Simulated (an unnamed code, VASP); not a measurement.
# One calculation of Si4N, two programs

```
Si N
1.0
     2.75670    0.00000    0.00000
    -0.94280    5.30501    0.00000
    -1.18820   -1.24333    9.07600
Si N
8 2
Direct
  0.35388 0.18377 0.20503
  0.97007 0.63071 0.09238
  0.27613 0.43693 0.44133
  0.56279 0.81677 0.32830
  0.20263 0.03397 0.54470
  0.84594 0.65959 0.68156
  0.31500 0.32704 0.80269
  0.49628 0.93410 0.89178
  0.08652 0.95922 0.02996
  0.39076 0.51790 0.98226
```

Change from the starting cell: the structure that the rattled cell fell into.

Alike in both runs: task single point; functional PBE; k mesh 6 × 4 × 2; occupations gaussian, width 0.1 eV; collinear spin.

|  | VASP | unnamed code |
| --- | --- | --- |
| version | VASP 6.6.1 | unnamed code |
| potentials or method | VASP PAW PBE potentials, release 64 (Si, N) | scalar-relativistic, plane waves, PAW |
| plane-wave cutoff (eV) | 520 | 420 |
| valence electrons in the cell | 42 | 42 |

|  | VASP | unnamed code | unnamed code less VASP |
| --- | --- | --- | --- |
| gap on the k mesh at the Fermi level (eV) | none | none | - |
| pressure (GPa) | 0.8 | 0.9 | +0.07 |
| traceless stress, the component that is largest in VASP (GPa) | -1.84 | -1.83 | +0.005 |
| rms of the force components (eV/Å) | 0.223 | 0.223 | -0.0003 |
| net moment per atom (μB) | 0.00 | 0.00 | 0.000 |

Atom by atom the forces differ by 0.005 eV/Å (rms over components). A gap of «none» marks a metal or a gap that the smearing closes. The functional is the same, so the differences come from potentials, cutoffs and numerics. The unnamed code's warnings: seeded moment not kept.

The k mesh is coarse, so the values compare programs but aren't converged.

Cost of the runs:

|  | VASP | unnamed code |
| --- | --- | --- |
| wall time | not given | 37 s |
| run on | 1 core | 1 thread |
| processor | Intel Xeon 8259CL | Intel Xeon at 2.7 GHz |
| launch command | `mpirun -np 1 vasp_std > vasp.out` | `dft run input.yaml --threads 1 --pin off --max-ram 2560MiB --backend cpu --events-out ev --progress --plain --runs-dir out` |

Each run was timed once on a shared host, so it is rough. A time includes anything else that the run computed. The unnamed code was a development build.
